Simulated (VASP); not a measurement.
Set up this calculation in VASP 6.6.1, as the native input.

- Task: single point
- Functional: r2SCAN
- Potentials or basis: VASP PAW PBE potentials, release 64 (Mn_pv, Hg)
- Cutoff: 520 eV
- k mesh: 4 × 8 × 8
- Occupations: fermi-dirac, width 0.05 eV
- Spin: no spin polarisation
- Dipole correction: no
- Further INCAR settings: ALGO = Normal; EDIFF = 1e-06; NBANDS = 33

MnHg:

```
CELL_PARAMETERS angstrom
6.57600 0.00000 0.00000
0.00000 3.28800 0.00000
0.00000 0.00000 3.31300
ATOMIC_POSITIONS crystal
Mn 0.25000 0.50000 0.50000
Mn 0.75000 0.50000 0.50000
Hg 0.00000 0.00000 0.00000
Hg 0.50000 0.00000 0.00000
```

These files were run (other wordings do the same):

POSCAR

```
MnHg
1.0
    6.5760000000      0.0000000000      0.0000000000
    0.0000000000      3.2880000000      0.0000000000
    0.0000000000      0.0000000000      3.3130000000
Mn Hg
2 2
Direct
    0.2500000000      0.5000000000      0.5000000000
    0.7500000000      0.5000000000      0.5000000000
    0.0000000000      0.0000000000      0.0000000000
    0.5000000000      0.0000000000      0.0000000000
```

INCAR.step1

```
SYSTEM = MnHg
ALGO = Normal
EDIFF = 1E-4
ENCUT = 520
GGA = PE
ISMEAR = -1
LASPH = .True.
LCHARG = .False.
LREAL = .False.
LWAVE = .True.
NBANDS = 33
NELM = 100
PREC = Accurate
SIGMA = 0.05
```

INCAR.step2

```
SYSTEM = MnHg
ALGO = Normal
EDIFF = 1E-6
ENCUT = 520
ISIF = 2
ISMEAR = -1
ISTART = 1
LASPH = .True.
LCHARG = .True.
LELF = .True.
LMIXTAU = .True.
LREAL = .False.
LVHAR = .True.
LWAVE = .False.
METAGGA = R2SCAN
NBANDS = 33
NELM = 100
PREC = Accurate
SIGMA = 0.05
```

KPOINTS

```
k-points
0
Gamma
  4 8 8
  0 0 0
```

Potentials or basis: VASP PAW PBE potentials, release 64 (Mn_pv, Hg).

The run is started by

```bash
$ cat potpaw_PBE.64/Mn_pv/POTCAR potpaw_PBE.64/Hg/POTCAR > POTCAR
$ cp INCAR.step1 INCAR
$ mpirun -np 1 vasp_std > vasp.out
$ cp INCAR.step2 INCAR
$ mpirun -np 1 vasp_std > vasp.out
```

Results of the run:

```
Pressure               : -17.1 GPa
Band gap on the k mesh : zero (bands 25 and 26 overlap by 0.67 eV)
```

Caveat: the cell stands under tension; the PAW data sets were made with another functional, which shifts forces and pressure a little; spin-orbit coupling is left out, which moves the levels of the heavy elements; the run has no spin polarisation.

It took 4 min on 1 thread of Intel(R) Xeon(R) 6975P-C (Granite Rapids), on a shared host, peak memory 0.29 GiB.
